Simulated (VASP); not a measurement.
# InSe in VASP: single point with PBEsol+D4

Aim: the single point of InSe with PBEsol+D4.

Everything below comes from runs of VASP 6.6.1. Logs are shortened: lines on timing, memory, paths and dates and some standing lists are left out, and cuts for length are marked.

## (1) The cell of the first run

The cell holds a slab with vacuum, 4 atoms: a = 3.966 Å, b = 3.966 Å, c = 26.205 Å, α = 90.00°, β = 90.00°, γ = 120.00°.

## (2) Single point, PBEsol+D4

Input file INCAR:

```
PREC = Accurate
ENCUT = 400
EDIFF = 1E-6
ISMEAR = 0
SIGMA = 0.04
LREAL = F
LASPH = T
NELM = 120
ALGO = Normal
ISIF = 2
LWAVE = F
LCHARG = F
LDIPOL = T
IDIPOL = 3
DIPOL = 0.5 0.5 0.619
GGA = PS
IVDW = 13
NBANDS = 27
GGA_COMPAT = F
NELMDL = -8
```

Input file KPOINTS:

```
Automatic mesh
0
Gamma
  12 12 1
```

Input file POSCAR:

```
InSe
1.0
    3.9664110489      0.0000000000      0.0000000000
   -1.9832055244      3.4350127302      0.0000000000
    0.0000000000      0.0000000000     26.2054578467
Se In
2 2
Direct
    0.6666666667      0.0000000000      0.5152641574
    0.6666666667      0.0000000000      0.7218403734
    0.3333333333      0.3333333333      0.5668292852
    0.3333333333      0.3333333333      0.6724464940
```

Potentials or basis: VASP PAW PBE potentials, release 64 (Se, In_d).

The run is started by

```
$ cat potpaw_PBE.64/Se/POTCAR potpaw_PBE.64/In_d/POTCAR > POTCAR
$ mpirun -np 1 vasp_std > vasp.out
```

OUTCAR:

```text
PREC = Accurate
   ENCUT = 400
   EDIFF = 1E-6
   ISMEAR = 0
   LREAL = F
   LASPH = T
   NELM = 120
   ISIF = 2
   GGA = PS
   IVDW = 13
   NELMDL = -8

 ion  position               nearest neighbor table
   1  0.667  0.000  0.515-   3 2.66   3 2.66   3 2.66
   2  0.667  0.000  0.722-   4 2.63   4 2.63   4 2.63
   3  0.333  0.333  0.567-   1 2.66   1 2.66   1 2.66   4 2.77
   4  0.333  0.333  0.672-   2 2.63   2 2.63   2 2.63   3 2.77

  LATTYP: Found a hexagonal cell.
 ALAT       =     3.9664110489
 C/A-ratio  =     6.6068436992

  Lattice vectors:

 A1 = (   3.9664110489,   0.0000000000,   0.0000000000)
 A2 = (  -1.9832055244,   3.4350127302,   0.0000000000)
 A3 = (   0.0000000000,   0.0000000000,  26.2054578467)

Analysis of symmetry for initial positions (statically):
=====================================================================
 Subroutine PRICEL returns:
 Original cell was already a primitive cell.

 Routine SETGRP: Setting up the symmetry group for a
 hexagonal supercell.

 Subroutine GETGRP returns: Found  6 space group operations
 (whereof  1 operations were pure point group operations)
 out of a pool of 24 trial point group operations.

The static configuration has the point symmetry C_1 .
 The point group associated with its full space group is C_3v.

Analysis of symmetry for dynamics (positions and initial velocities):
=====================================================================
 Subroutine PRICEL returns:
 Original cell was already a primitive cell.

 Routine SETGRP: Setting up the symmetry group for a
 hexagonal supercell.

 Subroutine GETGRP returns: Found  6 space group operations
 (whereof  1 operations were pure point group operations)
 out of a pool of 24 trial point group operations.

The dynamic configuration has the point symmetry C_1 .
 The point group associated with its full space group is C_3v.

 Subroutine INISYM returns: Found  6 space group operations
 (whereof  1 operations are pure point group operations),
 and found     1 'primitive' translations

----------------------------------------------------------------------------------------

                                     Primitive cell

  volume of cell :     357.0408

  direct lattice vectors                    reciprocal lattice vectors
     3.966411049  0.000000000  0.000000000     0.252117087  0.145559868  0.000000000
    -1.983205524  3.435012730  0.000000000     0.000000000  0.291119736  0.000000000
     0.000000000  0.000000000 26.205457847     0.000000000  0.000000000  0.038159990
[... 89 lines left out ...]
   ISYM   =      2    0-nonsym 1-usesym 2-fastsym
   POTIM  = 0.5000    time-step for ionic-motion
   TEBEG  =    0.0;   TEEND  =   0.0 temperature during run
   PSTRESS=    0.0 pullay stress
   NELECT =      38.0000    total number of electrons
   NUPDOWN=      -1.0000    fix difference up-down
   EMIN   =  10.00;   EMAX   =-10.00  energy-range for DOS
   EFERMI =   0.00;   METHOD = LEGACY
   ISMEAR =     0;   SIGMA  =   0.04  broadening in eV -4-tet -1-fermi 0-gaus
   EFERMI_NEDOS =   21; number of points for ismear=-14 and -15
   IALGO  =     38    algorithm
   IMIX   =      4    mixing-type and parameters
     AMIX     =   0.40;   BMIX     =  1.00
     AMIX_MAG =   1.60;   BMIX_MAG =  1.00
  volume/ion in A,a.u.               =      89.26       602.36
  Fermi-wavevector in a.u.,A,eV,Ry     =   0.775824  1.466095  8.189394  0.601903
  Thomas-Fermi vector in A             =   1.878173
   LORBIT       =      0    0 simple, 1 ext, 2 COOP (PROOUT), +10 PAW based schemes
   GGA     = PS    functional components
   LHFCALC =     F    Hartree Fock is set to
   AEXX    =    0.0000 exact exchange contribution
   IVDW    =    13    specifies the selected vdW correction
   LEPSILON=     F    determine dielectric tensor
   LRPA    =     F    only Hartree local field effects (RPA)
 non-spin polarized calculation
 Gauss-broadening in eV      SIGMA  =   0.04
  energy-cutoff  :      400.00
  volume of cell :      357.04
 maximum number of plane-waves:      6536
 NGX is ok and might be reduce to    28
   NGX = 13   NGY = 13   NGZ = 85

 number of electron      37.9999987 magnetization

 dipolmoment           0.000000      0.000000     -0.009465 electrons x Angstroem

 Free energy of the ion-electron system (eV)
  ---------------------------------------------------
  ext. energy  EPLUGINS =         0.00000000
  ---------------------------------------------------
  free energy    TOTEN  =       -15.54531773 eV

  energy without entropy =      -15.54531773  energy(sigma->0) =      -15.54531773

 E-fermi :  -2.8753     XC(G=0):  -3.3291

 val. band max:       -3.0937320247   @ k =   0.1667  -0.0000   0.0000
 cond. band min:      -1.2756663316   @ k =   0.0000   0.0000   0.0000
 fundamental gap:      1.8180656931
 Fermi energy:        -2.8752686740

 k-point     1 :       0.0000    0.0000    0.0000
  band No.  band energies     occupation
      1     -16.9779      2.00000
      2     -16.7938      2.00000
      3     -16.7938      2.00000
      4     -16.7087      2.00000
      5     -16.7087      2.00000
      6     -16.6308      2.00000
[... 559 lines left out ...]
     26       4.8097      0.00000
     27       5.1667      0.00000

------------------------ aborting loop because EDIFF is reached ----------------------------------------

 vacuum level on the upper side and lower side of the slab       (xc-potential included)        -0.200        -0.079

  DFT-D4 for vdW energy calculation

  Edisp (eV):   -0.54121

  FORCE on cell =-STRESS in cart. coord.  units (eV):
  Direction    XX          YY          ZZ          XY          YZ          ZX
  --------------------------------------------------------------------------------------
  -------------------------------------------------------------------------------------
  Total      -0.39782    -0.39782    -0.68274    -0.00000     0.00000     0.00000
  in kB      -1.78519    -1.78519    -3.06372    -0.00000     0.00000     0.00000
  external pressure =       -2.21 kB  Pullay stress =        0.00 kB

 VOLUME and BASIS-vectors are now :
 -----------------------------------------------------------------------------
  energy-cutoff  :      400.00
  volume of cell :      357.04
      direct lattice vectors                 reciprocal lattice vectors
     3.966411049  0.000000000  0.000000000     0.252117087  0.145559868  0.000000000
    -1.983205524  3.435012730  0.000000000     0.000000000  0.291119736  0.000000000
     0.000000000  0.000000000 26.205457847     0.000000000  0.000000000  0.038159990

 POSITION                                       TOTAL-FORCE (eV/Angst)
 -----------------------------------------------------------------------------------
      2.64427      0.00000     13.50273        -0.000000      0.000000      0.384091
      2.64427      0.00000     18.91616        -0.000000     -0.000000      0.015469
      0.66107      1.14500     14.85402        -0.000000     -0.000000     -0.335522
      0.66107      1.14500     17.62177         0.000000     -0.000000     -0.064038
 -----------------------------------------------------------------------------------
    total drift:                                0.000080      0.000133      0.001265

  FREE ENERGIE OF THE ION-ELECTRON SYSTEM (eV)
  ---------------------------------------------------
  free  energy   TOTEN  =       -16.0865269406 eV

  energy  without entropy=      -16.0865269406  energy(sigma->0) =      -16.08652694

 vacuum level on the upper side and lower side of the slab         2.799         2.922
```

OSZICAR:

```text
N       E                     dE             d eps       ncg     rms          rms(c)
DAV:   1     0.282060890749E+03    0.28206E+03   -0.13846E+04  1138   0.943E+02
DAV:   2     0.152093810858E+02   -0.26685E+03   -0.26260E+03  1211   0.269E+02
DAV:   3    -0.150088425748E+02   -0.30218E+02   -0.30037E+02  1339   0.116E+02
DAV:   4    -0.159949821441E+02   -0.98614E+00   -0.98486E+00  1282   0.259E+01
[... 16 lines left out ...]
DAV:  21    -0.155453031123E+02   -0.24791E-04   -0.43364E-07   933   0.467E-03    0.111E-03
DAV:  22    -0.155453112434E+02   -0.81311E-05   -0.15941E-07   959   0.193E-03    0.926E-04
DAV:  23    -0.155453149108E+02   -0.36674E-05   -0.45726E-08   876   0.172E-03    0.349E-04
DAV:  24    -0.155453170422E+02   -0.21314E-05   -0.70507E-08   869   0.199E-03    0.196E-04
DAV:  25    -0.155453177268E+02   -0.68458E-06   -0.15267E-08   812   0.816E-04
   1 F= -.16086527E+02 E0= -.16086527E+02  d E =-.177390E-15
```

stdout:

```text
POSCAR found type information on POSCAR SeIn
 POSCAR found :  2 types and       4 ions
 scaLAPACK will be used
 -----------------------------------------------------------------------------
|                                                                             |
|                                                                             |
|     You enforced a specific xc type in the INCAR file but a different       |
|     I HOPE YOU KNOW WHAT YOU ARE DOING!                                     |
|                                                                             |
 -----------------------------------------------------------------------------

 LDA part: xc-table for (Slater+PW92), standard interpolation
 POSCAR, INCAR and KPOINTS ok, starting setup
 FFT: planning ... GRIDC
 FFT: planning ... GRID_SOFT
 FFT: planning ... GRID
 WAVECAR not read
 entering main loop
```

It took 3.5 min on 1 thread of Intel Xeon 8481C, shared host; peak memory 0.42 GiB.

Results:

* Free energy: -16.0865 eV
* Largest force: 0.384 eV/Å
* Band gap on the k mesh: 1.82 eV (least direct gap 1.90 eV)
* Dispersion energy per atom: -0.135 eV

Forces on the atoms (eV/Å):
```
Se   0.000  0.000  0.384
Se   0.000  0.000  0.015
In   0.000  0.000 -0.336
In   0.000  0.000 -0.064
```

Caveat: the PAW data sets were made with another functional, which shifts forces and pressure a little; spin-orbit coupling is left out, which moves the levels of the heavy elements.
